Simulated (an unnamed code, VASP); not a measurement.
One calculation of Sn2GeN2, two programs

```xyz
10
Lattice="5.8234 0.0000 0.0000 -2.9117 5.0432 0.0000 0.0000 0.0000 7.0159" Properties=species:S:1:pos:R:3 pbc="T T T"
Sn    2.1491    0.0000    7.3669
Sn   -1.0746    1.8612    7.3669
Sn    1.8372    3.1820    7.3669
Sn    0.0000    0.0000    4.6945
Ge    0.0000    3.3622    3.5898
Ge    2.9117    1.6811    3.5898
N     0.0000    0.0000    1.4035
N     0.0000    3.3622    1.6846
N     2.9117    1.6811    1.6846
N     0.0000    0.0000    2.6306
```

Alike in both runs: functional PBE; k mesh 3 × 3 × 2; occupations gaussian, width 0.15 eV; no spin polarisation.

The unnamed code relaxed the structure, and its values are those at the end. VASP's run is a single point on that final structure, the one shown.

|  | VASP | unnamed code |
| --- | --- | --- |
| version | VASP 6.6.1 | unnamed code |
| potentials or method | VASP PAW PBE potentials, release 64 (Sn_d, Ge_d, N) | scalar-relativistic, plane waves, PAW |
| plane-wave cutoff (eV) | 520 | 420 |
| valence electrons in the cell | 104 | 104 |

|  | VASP | unnamed code | unnamed code less VASP |
| --- | --- | --- | --- |
| gap on the k mesh at the Fermi level (eV) | none | none | - |
| pressure (GPa) | -0.2 | -0.3 | -0.03 |
| rms of the force components (eV/Å) | 0.065 | 0.008 | -0.0570 |

A gap of «none» marks a metal or a gap that the smearing closes.

The k mesh is coarse, so the values compare programs but aren't converged. Noted on VASP's run: the standard files for N, O and F lose accuracy on very short bonds.

Cost of the runs:

|  | unnamed code | VASP |
| --- | --- | --- |
| wall time | 183 s | not given |
| run on | 1 thread | 1 core |
| processor | Intel Xeon Platinum 8259CL (Skylake/Cascade Lake) | Intel Xeon 6975P-C (Granite Rapids) |
| launch command | `dft run input.yaml --threads 1 --pin off --max-ram 2560MiB --backend cpu --events-out ev --progress --plain --runs-dir out` | `mpirun -np 1 vasp_std > vasp.out` |

Each time is that of a single run on a shared host, so it is rough. The unnamed code's time covers its whole relaxation, of 17 steps. The unnamed code was a development build.
